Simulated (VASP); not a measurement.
# ZnSnN2 (P-1) in VASP: single point with PBE

Aim: the single point of ZnSnN2 with PBE.

All numbers are computed with VASP 6.6.1; they aren't measurements. Logs are shortened: lines on timing, memory, paths and dates and some standing lists are left out, and cuts for length are marked.

## (1) The cell of the first run

The typed cell holds 4 atoms: a = 5.478 Å, b = 5.452 Å, c = 5.465 Å, α = 32.98°, β = 34.40°, γ = 33.70°.

## (2) Single point, PBE (shear xy strain +5.0%)

Input file INCAR:

```
PREC = Accurate
ENCUT = 520
EDIFF = 1E-7
ISMEAR = -1
SIGMA = 0.02
LREAL = F
LASPH = T
NELM = 60
ALGO = Normal
ISIF = 2
LWAVE = F
LCHARG = F
GGA = PE
NBANDS = 26
```

Input file KPOINTS:

```
regular mesh
0
Gamma
  10 10 10
```

Input file POSCAR:

```
ZnSnN2
1.0
    1.6065457268      0.9539343940      5.1498174722
   -1.5608286161      0.8747500354      5.1498174722
   -0.0457171107     -1.8286844295      5.1498174722
Zn Sn N
1 1 2
Direct
    1.0000000000      0.0000000000      0.0000000000
    0.5000000000      0.5000000000      0.5000000000
    0.2392461372      0.2534518085      0.2466852745
    0.7607538628      0.7465481915      0.7533147255
```

Potentials or basis: VASP PAW PBE potentials, release 64 (Zn, Sn_d, N).

Launch:

```console
cat potpaw_PBE.64/Zn/POTCAR potpaw_PBE.64/Sn_d/POTCAR potpaw_PBE.64/N/POTCAR > POTCAR
mpirun -np 1 vasp_std > vasp.out
```

OUTCAR:

```text
PREC = Accurate
   ENCUT = 520
   EDIFF = 1E-7
   ISMEAR = -1
   LREAL = F
   LASPH = T
   NELM = 60
   ISIF = 2
   GGA = PE

 ion  position               nearest neighbor table
   1  0.000  0.000  0.000-   4 2.22   3 2.22   3 2.27   4 2.27   4 2.32   3 2.32   2 3.14   2 3.14
                             2 3.16   2 3.16   2 3.18   2 3.18
   2  0.500  0.500  0.500-   3 2.19   4 2.19   4 2.21   3 2.21   3 2.22   4 2.22   1 3.14   1 3.14
                             1 3.16   1 3.16   1 3.18   1 3.18
   3  0.239  0.253  0.247-   2 2.19   2 2.21   1 2.22   2 2.22   1 2.27   1 2.32
   4  0.761  0.747  0.753-   2 2.19   2 2.21   1 2.22   2 2.22   1 2.27   1 2.32

  LATTYP: Found a triclinic cell.
 ALAT       =     3.1683639928
 B/A-ratio  =     1.0214079615
 C/A-ratio  =     1.7206950091
 COS(alpha) =     0.0082073867
 COS(beta)  =     0.2821971681
 COS(gamma) =     0.5318875947

  Lattice vectors:

 A1 = (  -3.1673743429,  -0.0791843586,   0.0000000000)
 A2 = (  -1.6522628375,  -2.7826188235,   0.0000000000)
 A3 = (  -1.5608286161,   0.8747500354,   5.1498174722)

Analysis of symmetry for initial positions (statically):
=====================================================================
 Subroutine PRICEL returns:
 Original cell was already a primitive cell.

 Routine SETGRP: Setting up the symmetry group for a
 triclinic supercell.

 Subroutine GETGRP returns: Found  2 space group operations
 (whereof  2 operations were pure point group operations)
 out of a pool of  2 trial point group operations.

The static configuration has the point symmetry S_2 .

Analysis of symmetry for dynamics (positions and initial velocities):
=====================================================================
 Subroutine PRICEL returns:
 Original cell was already a primitive cell.

 Routine SETGRP: Setting up the symmetry group for a
 triclinic supercell.

 Subroutine GETGRP returns: Found  2 space group operations
 (whereof  2 operations were pure point group operations)
 out of a pool of  2 trial point group operations.

The dynamic configuration has the point symmetry S_2 .

 Subroutine INISYM returns: Found  2 space group operations
 (whereof  2 operations are pure point group operations),
 and found     1 'primitive' translations

----------------------------------------------------------------------------------------

                                     Primitive cell

  volume of cell :      44.7146

  direct lattice vectors                    reciprocal lattice vectors
     1.606545727  0.953934394  5.149817472     0.311356506  0.174496490  0.064727213
    -1.560828616  0.874750035  5.149817472    -0.320476226  0.190292308  0.064727213
    -0.045717111 -1.828684429  5.149817472     0.009119720 -0.364788797  0.064727213

  length of vectors
     5.478284403  5.451788109  5.465052314     0.362741658  0.378293254  0.370599040

  position of ions in fractional coordinates (direct lattice)
     0.000000000  0.000000000  0.000000000
     0.500000000  0.500000000  0.500000000
     0.239246137  0.253451809  0.246685275
     0.760753863  0.746548191  0.753314725

  ion indices of the primitive-cell ions
   primitive index   ion index
                 1           1
                 2           2
                 3           3
                 4           4

----------------------------------------------------------------------------------------

 KPOINTS: regular mesh

Automatic generation of k-mesh.
 Grid dimensions read from file:
 generate k-points for:   10   10   10

 Generating k-lattice:

  Cartesian coordinates                     Fractional coordinates (reciprocal lattice)
     0.031135651  0.017449649  0.006472721     0.100000000 -0.000000000  0.000000000
    -0.032047623  0.019029231  0.006472721     0.000000000  0.100000000  0.000000000
     0.000911972 -0.036478880  0.006472721    -0.000000000  0.000000000  0.100000000

  Length of vectors
     0.036274166  0.037829325  0.037059904

  Shift w.r.t. Gamma in fractional coordinates (k-lattice)
     0.000000000  0.000000000  0.000000000

 Subroutine IBZKPT returns following result:
 ===========================================

 Found    504 irreducible k-points:

 Following reciprocal coordinates:
            Coordinates               Weight
  0.000000  0.000000  0.000000      1.000000
  0.100000 -0.000000  0.000000      2.000000
  0.200000 -0.000000  0.000000      2.000000
  0.300000  0.000000  0.000000      2.000000
  0.400000  0.000000 -0.000000      2.000000
  0.500000  0.000000 -0.000000      1.000000
[... 16 lines left out ...]
 -0.400000  0.200000  0.000000      2.000000
 -0.300000  0.200000  0.000000      2.000000
 [... further k-points ...]
   k-points           NKPTS =    504   k-points in BZ     NKDIM =    504   number of bands    NBANDS=     26
   number of dos      NEDOS =    301   number of ions     NIONS =      4
   total plane-waves  NPLWV =  74088
   dimension x,y,z NGX =    42 NGY =   42 NGZ =   42
   dimension x,y,z NGXF=    84 NGYF=   84 NGZF=   84
   ions per type =               1   1   2
   NGX,Y,Z   is equivalent  to a cutoff of  12.75, 12.81, 12.78 a.u.
   NGXF,Y,Z  is equivalent  to a cutoff of  25.49, 25.61, 25.55 a.u.
 SYSTEM =  unknown system
   PREC   = accura    normal or accurate (medium, high low for compatibility)
   ISTART =      0    job   : 0-new  1-cont  2-samecut
   ICHARG =      2    charge: 1-file 2-atom 10-const
   ISPIN  =      1    spin polarized calculation?
   LNONCOLLINEAR =      F non collinear calculations
   LSORBIT =      F    spin-orbit coupling
   LASPH  =      T    aspherical Exc in radial PAW
   ENCUT  =  520.0 eV  38.22 Ry    6.18 a.u.  10.19 10.14 10.16*2*pi/ulx,y,z
   NELM   =     60;   NELMIN=  2; NELMDL= -5     # of ELM steps
   EDIFF  = 0.1E-06   stopping-criterion for ELM
   LREAL  =      F    real-space projection
   EDIFFG = 0.1E-05   stopping-criterion for IOM
   NSW    =      0    number of steps for IOM
   IBRION =     -1    ionic relax: 0-MD 1-quasi-New 2-CG
   NFREE  =      0    steps in history (QN), initial steepest desc. (CG)
   ISIF   =      2    stress and relaxation
   ISYM   =      2    0-nonsym 1-usesym 2-fastsym
   POTIM  = 0.5000    time-step for ionic-motion
   TEBEG  =    0.0;   TEEND  =   0.0 temperature during run
   PSTRESS=    0.0 pullay stress
   NELECT =      36.0000    total number of electrons
   NUPDOWN=      -1.0000    fix difference up-down
   EMIN   =  10.00;   EMAX   =-10.00  energy-range for DOS
   EFERMI =   0.00;   METHOD = LEGACY
   ISMEAR =    -1;   SIGMA  =   0.02  broadening in eV -4-tet -1-fermi 0-gaus
   EFERMI_NEDOS =   21; number of points for ismear=-14 and -15
   IALGO  =     38    algorithm
   IMIX   =      4    mixing-type and parameters
     AMIX     =   0.40;   BMIX     =  1.00
     AMIX_MAG =   1.60;   BMIX_MAG =  1.00
  volume/ion in A,a.u.               =      11.18        75.44
  Fermi-wavevector in a.u.,A,eV,Ry     =   1.522974  2.878003 31.558020  2.319449
  Thomas-Fermi vector in A             =   2.631480
   LORBIT       =      0    0 simple, 1 ext, 2 COOP (PROOUT), +10 PAW based schemes
   GGA     = PE    functional components
   LHFCALC =     F    Hartree Fock is set to
   AEXX    =    0.0000 exact exchange contribution
   IVDW    =     0    specifies the selected vdW correction
   LEPSILON=     F    determine dielectric tensor
   LRPA    =     F    only Hartree local field effects (RPA)
 non-spin polarized calculation
  energy-cutoff  :      520.00
  volume of cell :       44.71
 maximum number of plane-waves:      1226
 NGX is ok and might be reduce to    42
   NGX = 21   NGY = 21   NGZ = 21

 number of electron      35.9999996 magnetization

 Free energy of the ion-electron system (eV)
  ---------------------------------------------------
  ext. energy  EPLUGINS =         0.00000000
  ---------------------------------------------------
  free energy    TOTEN  =       -20.26226584 eV

  energy without entropy =      -20.26226583  energy(sigma->0) =      -20.26226583

 E-fermi :   7.9825     XC(G=0): -12.3456

 val. band max:        7.6947517372   @ k =   0.0000   0.5000   0.5000
 cond. band min:       8.2364935501   @ k =   0.5000  -0.0000   0.5000
 fundamental gap:      0.5417418129
 Fermi energy:         7.9824898308

 k-point     1 :       0.0000    0.0000    0.0000
  band No.  band energies     occupation
      1     -13.4826      2.00000
      2     -13.4237      2.00000
      3     -13.3747      2.00000
      4     -13.2431      2.00000
      5     -13.2244      2.00000
      6      -9.0378      2.00000
[... 18 lines left out ...]
     25      21.0049      0.00000
     26      21.6464      0.00000

 k-point     2 :       0.1000   -0.0000    0.0000
  band No.  band energies     occupation
      1     -13.5018      2.00000
      2     -13.4002      2.00000
      3     -13.3561      2.00000
      4     -13.2563      2.00000
      5     -13.2412      2.00000
      6      -8.8889      2.00000
[... 18 lines left out ...]
     25      20.6740      0.00000
     26      21.2467      0.00000

 k-point     3 :       0.2000   -0.0000    0.0000
  band No.  band energies     occupation
      1     -13.5611      2.00000
      2     -13.3493      2.00000
      3     -13.3146      2.00000
      4     -13.2966      2.00000
      5     -13.2502      2.00000
      6      -8.4481      2.00000
[... 18 lines left out ...]
     25      18.3170      0.00000
     26      20.4694      0.00000

 k-point     4 :       0.3000    0.0000    0.0000
  band No.  band energies     occupation
      1     -13.6465      2.00000
      2     -13.3816      2.00000
      3     -13.2848      2.00000
      4     -13.2565      2.00000
      5     -13.2187      2.00000
      6      -7.7554      2.00000
[... 18 lines left out ...]
     25      18.0644      0.00000
     26      20.1406      0.00000
[... 496 lines left out ...]
      1     -13.6152      2.00000
      2     -13.3975      2.00000
      3     -13.3542      2.00000
      4     -13.2698      2.00000
      5     -13.1831      2.00000
      6      -6.4960      2.00000
[... 18 lines left out ...]
     25      18.1084      0.00000
     26      18.4996      0.00000

 k-point    23 :      -0.4000    0.2000    0.0000
  band No.  band energies     occupation
      1     -13.6343      2.00000
      2     -13.3995      2.00000
      3     -13.3652      2.00000
      4     -13.2258      2.00000
      5     -13.1994      2.00000
      6      -6.0341      2.00000
[... 18 lines left out ...]
     25      17.8245      0.00000
     26      18.3446      0.00000

 k-point    24 :      -0.3000    0.2000    0.0000
  band No.  band energies     occupation
      1     -13.6292      2.00000
      2     -13.3904      2.00000
      3     -13.3574      2.00000
      4     -13.2688      2.00000
      5     -13.1705      2.00000
      6      -6.5320      2.00000
[... 18 lines left out ...]
     25      17.0614      0.00000
     26      18.1034      0.00000

 [... further k-points ...]

------------------------ aborting loop because EDIFF is reached ----------------------------------------

  FORCE on cell =-STRESS in cart. coord.  units (eV):
  Direction    XX          YY          ZZ          XY          YZ          ZX
  --------------------------------------------------------------------------------------
  -------------------------------------------------------------------------------------
  Total        1.9695692      2.1488545      1.9653898     -1.7606921      0.0384167      0.6516159
  in kB       70.5719453     76.9959441     70.4221943    -63.0876368      1.3765145     23.3481533
  external PRESSURE =      72.6633612 kB  Pullay stress =       0.0000000 kB

 VOLUME and BASIS-vectors are now :
 -----------------------------------------------------------------------------
  energy-cutoff  :      520.00
  volume of cell :       44.71
      direct lattice vectors                 reciprocal lattice vectors
     1.606545727  0.953934394  5.149817472     0.311356506  0.174496490  0.064727213
    -1.560828616  0.874750035  5.149817472    -0.320476226  0.190292308  0.064727213
    -0.045717111 -1.828684429  5.149817472     0.009119720 -0.364788797  0.064727213

 POSITION                                       TOTAL-FORCE (eV/Angst)
 -----------------------------------------------------------------------------------
      0.00000      0.00000      0.00000        -0.000000      0.000000     -0.000000
      0.00000     -0.00000      7.72473        -0.000000      0.000000      0.000000
     -0.02251     -0.00118      3.80769        -0.014708     -0.000246      0.189326
      0.02251      0.00118     11.64176         0.014708      0.000246     -0.189326
 -----------------------------------------------------------------------------------
    total drift:                                0.000000      0.000000     -0.000000

  FREE ENERGIE OF THE ION-ELECTRON SYSTEM (eV)
  ---------------------------------------------------
  free  energy   TOTEN  =       -20.2622658352 eV

  energy  without entropy=      -20.2622658315  energy(sigma->0) =      -20.26226583
```

Wall time 25 min (1 thread of Intel Xeon Platinum 8488C (Sapphire Rapids), shared host); peak memory 0.72 GiB.

Results:

```yaml
Free_energy: -20.2623 eV
Pressure: 7.3 GPa
Largest_force: 0.190 eV/Å
Band_gap_on_the_k_mesh: 0.54 eV (least direct gap 0.65 eV)
```

Forces in eV/Å, atoms in the order of the input:
```
Zn   0.000  0.000  0.000
Sn   0.000  0.000  0.000
N   -0.015  0.000  0.189
N    0.015  0.000 -0.189
```

Stress tensor (GPa, compression positive):
```
 7.06 -6.31  2.33
-6.31  7.70  0.14
 2.33  0.14  7.04
```

Caveat: the cell differs from its parent crystal (shear xy strain +5.0%); the cell stands under pressure; spin-orbit coupling is left out, which moves the levels of the heavy elements.
